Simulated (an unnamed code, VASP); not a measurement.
SnS2 in VASP and in the unnamed code

```xyz
3
Lattice="3.5910 0.0000 0.0000 -1.7955 3.1099 0.0000 0.0000 0.0000 31.9155" Properties=species:S:1:pos:R:3 pbc="T T T"
S     0.0000    0.0000   14.5127
S     1.7955    1.0366   17.4037
Sn    0.0000    2.0733   15.9582
```

Alike in both runs: task single point; functional PBE; dispersion D3(BJ); k mesh 9 × 9 × 1; occupations gaussian, width 0.02 eV; no spin polarisation.

|  | VASP | unnamed code |
| --- | --- | --- |
| version | VASP 6.6.1 | unnamed code |
| potentials or method | VASP PAW PBE potentials, release 64 (S, Sn_d), cutoff 400 eV | scalar-relativistic, plane waves, PAW |
| valence electrons in the cell | 26 | 26 |

|  | VASP | unnamed code | unnamed code less VASP |
| --- | --- | --- | --- |
| gap on the k mesh at the Fermi level (eV) | 1.80 | 1.80 | +0.001 |
| least direct gap on the mesh (eV) | 2.06 | 2.06 | 0.000 |
| rms of the force components (eV/Å) | 0.363 | 0.365 | +0.0025 |

The unnamed code's warnings: structure snapped to symmetry.

How long it took:

- unnamed code: 5.8 s of wall time on 1 thread of an Intel Xeon Platinum 8488C (Sapphire Rapids), started by `dft run input.yaml --threads 1 --pin off --max-ram 3072MiB --backend cpu --events-out ev --progress --plain --runs-dir out`.

Each run was timed once on a shared host, so it is rough. A time includes anything else that the run computed. The unnamed code was a development build.
